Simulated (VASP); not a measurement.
Write the native input for VASP 6.6.1 that does the following.

| Item | Value |
| --- | --- |
| Task | relaxation of cell and atoms |
| Functional | PBE |
| Potentials or basis | VASP PAW PBE potentials, release 64 (W_sv, C) |
| Cutoff | 600 eV |
| k mesh | 7 × 7 × 7 |
| Occupations | gaussian, width 0.2 eV |
| Spin | no spin polarisation |
| Dipole correction | no |
| Further INCAR settings | ALGO = Normal; EDIFF = 1e-07; IBRION = 2; EDIFFG = -0.08; NSW = 36; ISIF = 3 |

The structure of WC lies in POSCAR:

```
WC
1.0
    0.0000000000      2.4621597700      2.4621597700
    2.4621597700      0.0000000000      2.4621597700
    2.4621597700      2.4621597700      0.0000000000
W C
1 1
Direct
    0.5000000000      0.5000000000      0.5000000000
    0.0000000000      0.0000000000      0.0000000000
```

These files were run (other wordings do the same):

INCAR

```
SYSTEM = WC
  PREC = Accurate
  ENCUT = 600
  EDIFF = 1E-7
  ISMEAR = 0
  SIGMA = 0.2
  LREAL = .FALSE.
  LASPH = .TRUE.
  NELM = 120
  ALGO = Normal
  ISIF = 3
  LWAVE = .FALSE.
  LCHARG = .FALSE.
  GGA = PE
  IBRION = 2
  NSW = 36
  EDIFFG = -0.08
  GGA_COMPAT = .FALSE.
  NELMIN = 4
```

KPOINTS

```
regular mesh
0
G
  7 7 7
  0 0 0
```

Potentials or basis: VASP PAW PBE potentials, release 64 (W_sv, C).

The run is started by

```console
$ cat potpaw_PBE.64/W_sv/POTCAR potpaw_PBE.64/C/POTCAR > POTCAR
$ mpirun -np 1 vasp_std > vasp.out
```

Results of the run:

```json
{"Relaxed volume": "10.50 Å³/atom", "Relaxed cell": "a = 3.097 Å, b = 3.097 Å, c = 3.097 Å, α = 60.00°, β = 60.00°, γ = 60.00°", "Space group after relaxing (to 0.05 Å)": "Fm-3m (No. 225)", "Energy gained by relaxing": "1113.0 meV/atom", "Ionic steps": "5", "Pressure after relaxing": "0.7 GPa"}
```

Caveat: the volume moved by over 15 % at a fixed basis, so the end points are rough.

Run time: 26 s on 1 thread of AMD EPYC 9R45 96-Core Processor (Zen 5), with other jobs on the host, peak memory 0.15 GiB.
